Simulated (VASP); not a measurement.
# MoS2 in VASP: single point with PBEsol+D4

Aim: the single point of MoS2 with PBEsol+D4.

Everything below comes from runs of VASP 6.6.1. Logs are shortened: lines on timing, memory, paths and dates and some standing lists are left out, and cuts for length are marked.

## 1. The cell of the first run

The cell holds a slab with vacuum, 9 atoms: a = 5.413 Å, b = 5.413 Å, c = 32.360 Å, α = 90.00°, β = 90.00°, γ = 120.00°.

## 2. Single point, PBEsol+D4

INCAR reads:

```
ALGO     = Normal         # electronic algorithm
DIPOL    = 0.5 0.5 0.583
EDIFF    = 1E-6           # SCF threshold, eV
ENCUT    = 400            # plane-wave cutoff, eV
GGA      = PS             # functional
GGA_COMPAT= False        
IDIPOL   = 3            
ISIF     = 2              # what is computed and relaxed
ISMEAR   = 0              # smearing method
IVDW     = 13             # dispersion correction
LASPH    = True           # aspherical terms in the spheres
LCHARG   = True           # write CHGCAR
LDIPOL   = True         
LELF     = True           # ELF
LREAL    = False          # projectors in reciprocal space
LVACPOTAV= True         
LVHAR    = True         
LWAVE    = False          # write WAVECAR
NBANDS   = 49             # bands
NELM     = 120            # most SCF steps
NELMDL   = -8           
PREC     = Accurate       # precision mode
SIGMA    = 0.04           # smearing width, eV
```

KPOINTS reads:

```
k-points
0
Gamma
  9 9 1
```

POSCAR reads:

```
MoS2
1.0
    0.0000000284      5.4129525108      0.0000000000
   -4.6877543980     -2.7064762308      0.0000000000
    0.0000000000      0.0000000000     32.3597298717
S Mo
6 3
Direct
    0.8333333333      0.1666666667      0.5325860131
    0.5000000000      0.5000000000      0.5327331592
    0.1666666667      0.8333333333      0.5376730377
    0.8333333333      0.1666666667      0.6319878276
    0.5000000000      0.5000000000      0.6321253383
    0.1666666667      0.8333333333      0.6320261368
    0.1674129854      0.4990955855      0.5840818705
    0.8316826001      0.8325870146      0.5840818705
    0.5009044145      0.1683173999      0.5840818705
```

Potentials or basis: VASP PAW PBE potentials, release 64 (S, Mo_sv).

Run with:

```
$ cat potpaw_PBE.64/S/POTCAR potpaw_PBE.64/Mo_sv/POTCAR > POTCAR
$ mpirun -np 1 vasp_std > vasp.out
```

OUTCAR:

```text
EDIFF = 1E-6
   ENCUT = 400
   GGA = PS
   ISIF = 2
   ISMEAR = 0
   IVDW = 13
   LASPH = True
   LREAL = False
   NELM = 120
   NELMDL = -8
   PREC = Accurate

 ion  position               nearest neighbor table
   1  0.833  0.167  0.533-   9 2.46   7 2.46   8 2.46
   2  0.500  0.500  0.533-   9 2.45   8 2.45   7 2.45
   3  0.167  0.833  0.538-   7 2.35   9 2.35   8 2.35
   4  0.833  0.167  0.632-   9 2.38   7 2.38   8 2.38
   5  0.500  0.500  0.632-   9 2.38   8 2.38   7 2.38
   6  0.167  0.833  0.632-   7 2.38   9 2.38   8 2.38
   7  0.167  0.499  0.584-   3 2.35   5 2.38   4 2.38   6 2.38   2 2.45   1 2.46   9 3.11   8 3.11
                             8 3.12   9 3.12   9 3.14   8 3.14
   8  0.832  0.833  0.584-   3 2.35   5 2.38   4 2.38   6 2.38   2 2.45   1 2.46   9 3.11   7 3.11
                             7 3.12   9 3.12   7 3.14   9 3.14
   9  0.501  0.168  0.584-   3 2.35   5 2.38   4 2.38   6 2.38   2 2.45   1 2.46   8 3.11   7 3.11
                             8 3.12   7 3.12   7 3.14   8 3.14

  LATTYP: Found a hexagonal cell.
 ALAT       =     5.4129525108
 C/A-ratio  =     5.9782031723

  Lattice vectors:

 A1 = (   0.0000000284,   5.4129525108,   0.0000000000)
 A2 = (  -4.6877543980,  -2.7064762308,   0.0000000000)
 A3 = (   0.0000000000,   0.0000000000,  32.3597298717)

Analysis of symmetry for initial positions (statically):
=====================================================================
 Subroutine PRICEL returns:
 Original cell was already a primitive cell.

 Routine SETGRP: Setting up the symmetry group for a
 hexagonal supercell.

 Subroutine GETGRP returns: Found  3 space group operations
 (whereof  1 operations were pure point group operations)
 out of a pool of 24 trial point group operations.

The static configuration has the point symmetry C_1 .
 The point group associated with its full space group is C_3 .

Analysis of symmetry for dynamics (positions and initial velocities):
=====================================================================
 Subroutine PRICEL returns:
 Original cell was already a primitive cell.

 Routine SETGRP: Setting up the symmetry group for a
 hexagonal supercell.

 Subroutine GETGRP returns: Found  3 space group operations
 (whereof  1 operations were pure point group operations)
 out of a pool of 24 trial point group operations.

The dynamic configuration has the point symmetry C_1 .
 The point group associated with its full space group is C_3 .

 Subroutine INISYM returns: Found  3 space group operations
 (whereof  1 operations are pure point group operations),
 and found     1 'primitive' translations

----------------------------------------------------------------------------------------

                                     Primitive cell

  volume of cell :     821.1149

  direct lattice vectors                    reciprocal lattice vectors
     0.000000028  5.412952511  0.000000000    -0.106660877  0.184742061  0.000000000
    -4.687754398 -2.706476231  0.000000000    -0.213321757  0.000000001  0.000000000
     0.000000000  0.000000000 32.359729872     0.000000000  0.000000000  0.030902607

  length of vectors
     5.412952511  5.412952511 32.359729872     0.213321757  0.213321757  0.030902607

  position of ions in fractional coordinates (direct lattice)
     0.833333333  0.166666667  0.532586013
     0.500000000  0.500000000  0.532733159
     0.166666667  0.833333333  0.537673038
     0.833333333  0.166666667  0.631987828
     0.500000000  0.500000000  0.632125338
     0.166666667  0.833333333  0.632026137
     0.167412985  0.499095586  0.584081871
     0.831682600  0.832587015  0.584081871
     0.500904414  0.168317400  0.584081871

  ion indices of the primitive-cell ions
   primitive index   ion index
                 1           1
                 2           2
                 3           3
                 4           4
                 5           5
                 6           6
                 7           7
                 8           8
                 9           9

----------------------------------------------------------------------------------------

 KPOINTS: k-points

Automatic generation of k-mesh.
 Grid dimensions read from file:
 generate k-points for:    9    9    1

 Generating k-lattice:

  Cartesian coordinates                     Fractional coordinates (reciprocal lattice)
    -0.011851209  0.020526896  0.000000000     0.111111111  0.000000000  0.000000000
    -0.023702417  0.000000000  0.000000000     0.000000000  0.111111111  0.000000000
     0.000000000  0.000000000  0.030902607     0.000000000  0.000000000  1.000000000

  Length of vectors
     0.023702417  0.023702417  0.030902607

  Shift w.r.t. Gamma in fractional coordinates (k-lattice)
     0.000000000  0.000000000  0.000000000

 Subroutine IBZKPT returns following result:
 ===========================================

 Found     15 irreducible k-points:

 Following reciprocal coordinates:
            Coordinates               Weight
  0.000000  0.000000  0.000000      1.000000
  0.111111  0.000000  0.000000      6.000000
  0.222222  0.000000  0.000000      6.000000
  0.333333  0.000000  0.000000      6.000000
  0.444444  0.000000  0.000000      6.000000
  0.111111  0.111111  0.000000      6.000000
  0.222222  0.111111  0.000000      6.000000
 -0.222222  0.333333  0.000000      6.000000
  0.333333  0.111111  0.000000      6.000000
 -0.333333  0.444444  0.000000      6.000000
  0.444444  0.111111  0.000000      6.000000
  0.222222  0.222222  0.000000      6.000000
  0.333333  0.222222  0.000000      6.000000
 -0.333333 -0.444444  0.000000      6.000000
  0.333333  0.333333  0.000000      2.000000
   k-points           NKPTS =     15   k-points in BZ     NKDIM =     15   number of bands    NBANDS=     49
   number of dos      NEDOS =    301   number of ions     NIONS =      9
   total plane-waves  NPLWV = 279936
   dimension x,y,z NGX =    36 NGY =   36 NGZ =  216
   dimension x,y,z NGXF=    72 NGYF=   72 NGZF=  432
   ions per type =               6   3
   NGX,Y,Z   is equivalent  to a cutoff of  11.06, 11.06, 11.10 a.u.
   NGXF,Y,Z  is equivalent  to a cutoff of  22.11, 22.11, 22.19 a.u.
 SYSTEM =  unknown system
   PREC   = accura    normal or accurate (medium, high low for compatibility)
   ISTART =      0    job   : 0-new  1-cont  2-samecut
   ICHARG =      2    charge: 1-file 2-atom 10-const
   ISPIN  =      1    spin polarized calculation?
   LNONCOLLINEAR =      F non collinear calculations
   LSORBIT =      F    spin-orbit coupling
   LASPH  =      T    aspherical Exc in radial PAW
   ENCUT  =  400.0 eV  29.40 Ry    5.42 a.u.   8.83  8.83 52.77*2*pi/ulx,y,z
   NELM   =    120;   NELMIN=  2; NELMDL= -8     # of ELM steps
   EDIFF  = 0.1E-05   stopping-criterion for ELM
   LREAL  =      F    real-space projection
   EDIFFG = 0.1E-04   stopping-criterion for IOM
   NSW    =      0    number of steps for IOM
   IBRION =     -1    ionic relax: 0-MD 1-quasi-New 2-CG
   NFREE  =      0    steps in history (QN), initial steepest desc. (CG)
   ISIF   =      2    stress and relaxation
   ISYM   =      2    0-nonsym 1-usesym 2-fastsym
   POTIM  = 0.5000    time-step for ionic-motion
   TEBEG  =    0.0;   TEEND  =   0.0 temperature during run
   PSTRESS=    0.0 pullay stress
   NELECT =      78.0000    total number of electrons
   NUPDOWN=      -1.0000    fix difference up-down
   EMIN   =  10.00;   EMAX   =-10.00  energy-range for DOS
   EFERMI =   0.00;   METHOD = LEGACY
   ISMEAR =     0;   SIGMA  =   0.04  broadening in eV -4-tet -1-fermi 0-gaus
   EFERMI_NEDOS =   21; number of points for ismear=-14 and -15
   IALGO  =     38    algorithm
   IMIX   =      4    mixing-type and parameters
     AMIX     =   0.40;   BMIX     =  1.00
     AMIX_MAG =   1.60;   BMIX_MAG =  1.00
  volume/ion in A,a.u.               =      91.23       615.68
  Fermi-wavevector in a.u.,A,eV,Ry     =   0.746973  1.411575  7.591630  0.557969
  Thomas-Fermi vector in A             =   1.842920
   LORBIT       =      0    0 simple, 1 ext, 2 COOP (PROOUT), +10 PAW based schemes
   GGA     = PS    functional components
   LHFCALC =     F    Hartree Fock is set to
   AEXX    =    0.0000 exact exchange contribution
   IVDW    =    13    specifies the selected vdW correction
   LEPSILON=     F    determine dielectric tensor
   LRPA    =     F    only Hartree local field effects (RPA)
 non-spin polarized calculation
 Gauss-broadening in eV      SIGMA  =   0.04
  energy-cutoff  :      400.00
  volume of cell :      821.11
 maximum number of plane-waves:     14956
   NGX = 17   NGY = 17   NGZ =105

 dipolmoment           0.000000      0.000000     -0.001725 electrons x Angstroem

 number of electron      78.0000010 magnetization

 dipolmoment           0.000000      0.000000      0.004489 electrons x Angstroem

 Free energy of the ion-electron system (eV)
  ---------------------------------------------------
  ext. energy  EPLUGINS =         0.00000000
  ---------------------------------------------------
  free energy    TOTEN  =       -70.10125605 eV

  energy without entropy =      -70.10125605  energy(sigma->0) =      -70.10125605

 E-fermi :  -3.0982     XC(G=0):  -2.4391

 val. band max:       -3.4247676375   @ k =   0.0000   0.0000   0.0000
 cond. band min:      -1.5498329277   @ k =   0.4444   0.0000   0.0000
 fundamental gap:      1.8749347098
 Fermi energy:        -3.0981727524

 k-point     1 :       0.0000    0.0000    0.0000
  band No.  band energies     occupation
      1     -64.1247      2.00000
      2     -64.0705      2.00000
      3     -64.0705      2.00000
      4     -38.4180      2.00000
      5     -38.3779      2.00000
      6     -38.3495      2.00000
[... 41 lines left out ...]
     48       0.0904      0.00000
     49       0.3949      0.00000

 k-point     2 :       0.1111    0.0000    0.0000
  band No.  band energies     occupation
      1     -64.1228      2.00000
      2     -64.0716      2.00000
      3     -64.0713      2.00000
      4     -38.4388      2.00000
      5     -38.4092      2.00000
      6     -38.3419      2.00000
[... 41 lines left out ...]
     48      -0.0181      0.00000
     49       0.2277      0.00000

 k-point     3 :       0.2222    0.0000    0.0000
  band No.  band energies     occupation
      1     -64.1174      2.00000
      2     -64.0752      2.00000
      3     -64.0732      2.00000
      4     -38.4692      2.00000
      5     -38.4258      2.00000
      6     -38.3313      2.00000
[... 41 lines left out ...]
     48      -0.0537      0.00000
     49      -0.0058      0.00000

 k-point     4 :       0.3333    0.0000    0.0000
  band No.  band energies     occupation
      1     -64.1092      2.00000
      2     -64.0815      2.00000
      3     -64.0752      2.00000
      4     -38.4950      2.00000
      5     -38.4073      2.00000
      6     -38.3158      2.00000
[... 509 lines left out ...]
     48       0.3000      0.00000
     49       0.6458      0.00000

 k-point    14 :      -0.3333   -0.4444    0.0000
  band No.  band energies     occupation
      1     -64.0962      2.00000
      2     -64.0877      2.00000
      3     -64.0820      2.00000
      4     -38.4606      2.00000
      5     -38.3982      2.00000
      6     -38.3278      2.00000
[... 41 lines left out ...]
     48       0.3020      0.00000
     49       0.6436      0.00000

 k-point    15 :       0.3333    0.3333    0.0000
  band No.  band energies     occupation
      1     -64.0893      2.00000
      2     -64.0884      2.00000
      3     -64.0882      2.00000
      4     -38.4211      2.00000
      5     -38.3937      2.00000
      6     -38.3865      2.00000
[... 41 lines left out ...]
     48       0.1220      0.00000
     49       0.7305      0.00000

------------------------ aborting loop because EDIFF is reached ----------------------------------------

 vacuum level on the upper side and lower side of the slab       (xc-potential included)        -0.087        -0.105

  DFT-D4 for vdW energy calculation

  Edisp (eV):   -1.53567

  FORCE on cell =-STRESS in cart. coord.  units (eV):
  Direction    XX          YY          ZZ          XY          YZ          ZX
  --------------------------------------------------------------------------------------
  -------------------------------------------------------------------------------------
  Total      -1.19485    -1.19485    -3.61955    -0.00000     0.00000    -0.00000
  in kB      -2.33143    -2.33143    -7.06254    -0.00000     0.00000    -0.00000
  external pressure =       -3.91 kB  Pullay stress =        0.00 kB

 VOLUME and BASIS-vectors are now :
 -----------------------------------------------------------------------------
  energy-cutoff  :      400.00
  volume of cell :      821.11
      direct lattice vectors                 reciprocal lattice vectors
     0.000000028  5.412952511  0.000000000    -0.106660877  0.184742061  0.000000000
    -4.687754398 -2.706476231  0.000000000    -0.213321757  0.000000001  0.000000000
     0.000000000  0.000000000 32.359729872     0.000000000  0.000000000  0.030902607

 POSITION                                       TOTAL-FORCE (eV/Angst)
 -----------------------------------------------------------------------------------
     -0.78129      4.05971     17.23434         0.000000      0.000000      1.449105
     -2.34388      1.35324     17.23910         0.000000      0.000000      1.357776
     -3.90646     -1.35324     17.39895         0.000000      0.000000     -0.632485
     -0.78129      4.05971     20.45096         0.000000      0.000000      0.052857
     -2.34388      1.35324     20.45541         0.000000      0.000000      0.063628
     -3.90646     -1.35324     20.45220         0.000000      0.000000      0.161756
     -2.33964     -0.44459     18.90073         0.363051      0.127758     -0.817546
     -3.90296      2.24848     18.90073        -0.070883     -0.378290     -0.817546
     -0.78903      2.25582     18.90073        -0.292167      0.250532     -0.817546
 -----------------------------------------------------------------------------------
    total drift:                               -0.000001      0.000000     -0.002434

  FREE ENERGIE OF THE ION-ELECTRON SYSTEM (eV)
  ---------------------------------------------------
  free  energy   TOTEN  =       -71.6369287738 eV

  energy  without entropy=      -71.6369287738  energy(sigma->0) =      -71.63692877

 vacuum level on the upper side and lower side of the slab         2.492         2.460
```

It took 28 min on 1 thread of Intel Xeon 8259CL, shared host; peak memory 0.74 GiB.

What came out:

```yaml
Free_energy: -71.6369 eV
Largest_force: 1.449 eV/Å
Band_gap_on_the_k_mesh: 1.88 eV
Dispersion_energy_per_atom: -0.171 eV
Ionisation_potential_of_the_upper_face: 5.92 eV
```

Forces on the atoms (eV/Å):
```
S    0.000  0.000  1.449
S    0.000  0.000  1.358
S    0.000  0.000 -0.632
S    0.000  0.000  0.053
S    0.000  0.000  0.064
S    0.000  0.000  0.162
Mo   0.363  0.128 -0.818
Mo  -0.071 -0.378 -0.818
Mo  -0.292  0.251 -0.818
```

Caveat: the PAW data sets were made with another functional, which shifts forces and pressure a little.
